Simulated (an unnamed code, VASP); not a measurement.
## One calculation of CuGe4, two programs

File INCAR:

```
PREC = Accurate
ENCUT = 520
EDIFF = 1E-6
ISMEAR = 0
SIGMA = 0.1
LREAL = False
LASPH = True
NELM = 100
ALGO = Normal
ISIF = 2
LWAVE = False
LCHARG = False
LDIPOL = True
IDIPOL = 3
DIPOL = 0.5 0.5 0.328
GGA = PE
IVDW = 12
NBANDS = 42
```

The input KPOINTS:

```
regular mesh
0
Gamma
  9 9 1
```

POSCAR

```
CuGe4
1.0
    4.0303587907      0.0000000000      0.0000000000
   -2.0151793953      3.4903930991      0.0000000000
    0.0000000000      0.0000000000     21.5984135941
Ge Cu
4 1
Direct
    0.3333333333      0.6666666667      0.1851987871
    0.0000000000      0.0000000000      0.2232892486
    0.0000000000      0.0000000000      0.3443139717
    0.6666666667      0.3333333333      0.3795840634
    0.6666666667      1.0000000000      0.5092232143
```

Input for the unnamed code:

```yaml
crystal:
  lattice:
    - [4.0303587933, 0.0, 0.0]
    - [-2.0151793967, 3.4903931014, 0.0]
    - [0.0, 0.0, 21.5984134729]
  atoms:
    - { symbol: Ge, position: [0.3333333333, 0.6666666667, 0.1851987881] }
    - { symbol: Ge, position: [0.0, 0.0, 0.2232892499] }
    - { symbol: Ge, position: [0.0, 0.0, 0.3443139757] }
    - { symbol: Ge, position: [0.6666666667, 0.3333333333, 0.3795840599] }
    - { symbol: Cu, position: [0.6666666667, 1.0, 0.5092232115] }
basis:
  ecutwfc: 420
kpoints:
  mp_grid: { grid: [9, 9, 1] }
hamiltonian:
  xc: pbe
  pseudopotentials: { kind: paw, paw: { folder: soft_1 } }
  dispersion: d3bj
scf:
  occupations: { method: gaussian, width: 0.1 }
output:
  forces: true
  eigenvalues: true
efield:
  axis: 3
  dipole_correction: true
  ramp_width: 0.04
```

Alike in both runs: task single point; functional PBE; dispersion D3(BJ); k mesh 9 × 9 × 1; occupations gaussian, width 0.1 eV; no spin polarisation.

|  | VASP | unnamed code |
| --- | --- | --- |
| version | VASP 6.6.1 | unnamed code |
| potentials or method | VASP PAW PBE potentials, release 64 (Ge_d, Cu) | scalar-relativistic, plane waves, PAW |
| plane-wave cutoff (eV) | 520 | 420 |
| valence electrons in the cell | 67 | 75 |

|  | VASP | unnamed code | unnamed code less VASP |
| --- | --- | --- | --- |
| gap on the k mesh at the Fermi level (eV) | none | none | - |
| rms of the force components (eV/Å) | 0.357 | 0.358 | +0.0014 |

Atom by atom the forces differ by 0.001 eV/Å (rms over components). A gap of «none» marks a metal or a gap that the smearing closes. VASP's potentials hold 67 valence electrons a cell and the unnamed code's 75, so a difference there can come from the potentials and not from the codes.

Cost of the runs:

|  | unnamed code | VASP |
| --- | --- | --- |
| wall time | 56 s | not given |
| run on | 1 thread | 1 core |
| processor | Arm Neoverse V2 | Intel Xeon Platinum 8488C (Sapphire Rapids) |
| launch command | `dft run input.yaml --threads 1 --pin off --max-ram 3072MiB --backend cpu --events-out ev --progress --plain --runs-dir out` | `mpirun -np 1 vasp_std > vasp.out` |

Each run was timed once on a host shared with other jobs, which can slow it. A time includes anything else that the run computed. The unnamed code was a development build. These times show the scale of the cost.
